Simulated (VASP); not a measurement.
Write the native input for VASP 6.6.1 that does the following.

```
Task                   : single point
Functional             : PBEsol
Potentials or basis    : VASP PAW PBE potentials, release 64 (Li_sv, Mg)
Cutoff                 : 520 eV
k mesh                 : 4 × 4 × 4
Occupations            : methfessel-paxton, width 0.05 eV
Spin                   : no spin polarisation
Dipole correction      : no
Further INCAR settings : ALGO = Normal; EDIFF = 1e-07; NBANDS = 12
```

The structure of LiMg3 lies in POSCAR:

```
LiMg3
1.0
    4.4110700000      0.0000000000      0.0000000000
    0.0000000000      4.4110700000      0.0000000000
    0.0000000000      0.0000000000      4.4110700000
Li Mg
1 3
Direct
    0.9814300000      0.0257800000      0.0261400000
    0.5090600000      0.5052300000      0.0105000000
    0.4875800000      0.9828400000      0.5320500000
    0.9893200000      0.4533000000      0.4869700000
```

The input as run:

INCAR

```
SYSTEM = LiMg3
PREC = Accurate ; ENCUT = 520
EDIFF = 1E-7 ; ISMEAR = 1
SIGMA = 0.05 ; LREAL = .FALSE.
LASPH = .TRUE. ; NELM = 60
ALGO = Normal ; ISIF = 2
LWAVE = .FALSE. ; LCHARG = .FALSE.
GGA = PS ; NBANDS = 12
```

KPOINTS

```
Automatic mesh
0
G
  4 4 4
  0 0 0
```

Potentials or basis: VASP PAW PBE potentials, release 64 (Li_sv, Mg).

Command:

```console
$ cat potpaw_PBE.64/Li_sv/POTCAR potpaw_PBE.64/Mg/POTCAR > POTCAR
$ mpirun -np 1 vasp_std > vasp.out
```

It gave:

| Quantity | Value |
| --- | --- |
| Largest force | 0.635 eV/Å |

Caveat: the PAW data sets were made with another functional, which shifts forces and pressure a little.

Run time: 23 s on 1 thread of Intel(R) Xeon(R) Platinum 8375C CPU @ 2.90GHz (Ice Lake) (shared host), peak memory 0.21 GiB.
